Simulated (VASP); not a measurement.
A run of VASP 6.6.1 is set up as follows.

Contents of INCAR:

```
SYSTEM = LiH12ClO6
PREC = Accurate ; ENCUT = 650
EDIFF = 1E-6 ; ISMEAR = -1
SIGMA = 0.02 ; LREAL = .False.
LASPH = .True. ; NELM = 120
ALGO = Normal ; ISIF = 2
LWAVE = .False. ; LCHARG = .True.
GGA = PE ; LELF = .True.
LVHAR = .True. ; NBANDS = 45
GGA_COMPAT = .False.
```

File KPOINTS:

```
regular mesh
0
Gamma
  1 1 1
  0 0 0
```

The input POSCAR:

```
LiH12ClO6
1.0
    6.0731780000      0.0000000000      0.0000000000
    0.0000000000      6.0731780000      0.0000000000
    0.0000000000      0.0000000000      6.0731780000
O H Li Cl
6 12 1 1
Direct
    0.7692842199      0.4198296180      0.1660580342
    0.4433263771      0.3441032026      0.8632877218
    1.0096690728      0.6696823311      0.9079924876
    0.6070297956      0.8986728201      0.2277720166
    0.0087268972      0.8871961270      0.4667408069
    0.8236544359      0.3366606413      0.5715459023
    0.6446542486      0.5235315020      0.2006198402
    0.8972896892      0.5155126361      0.2287270355
    0.5411664206      0.2963357899      0.7371264271
    0.5346130148      0.3822051651      0.9780875845
    0.8757852973      0.7663368339      0.9060001205
    1.0828103507      0.7492617539      0.7898994563
    0.5502061688      0.8940623838      0.0789701866
    0.7497557292      0.9279984878      0.2659233765
    0.0671806425      1.0215409461      0.4148404674
    0.1088392272      0.7772701541      0.4212621464
    0.8283636673      0.2713406391      0.4292480807
    0.8936342719      0.2096101909      0.6713947788
    0.1644608474      0.4346488774      0.7983464341
    0.2790137223      0.5520668092      0.3793730399
```

Potentials or basis: VASP PAW PBE potentials, release 64 (O, H, Li_sv, Cl).

The run is started by

```sh
$ cat potpaw_PBE.64/O/POTCAR potpaw_PBE.64/H/POTCAR potpaw_PBE.64/Li_sv/POTCAR potpaw_PBE.64/Cl/POTCAR > POTCAR
$ mpirun -np 1 vasp_gam > vasp.out
```

(1) Estimate the largest force.

(2) Estimate the pressure.

Answers

(1) 5.236 eV/Å.

(2) 3.4 GPa.

Caveat: the k points lie up to 1.03 Å⁻¹ apart, too coarse for converged energies, forces and pressures.

Timing: the PBE single point behind this (20 atoms in its input) took 40 s of wall time on one MPI rank of AMD EPYC (Zen 3). The host was shared with other jobs.
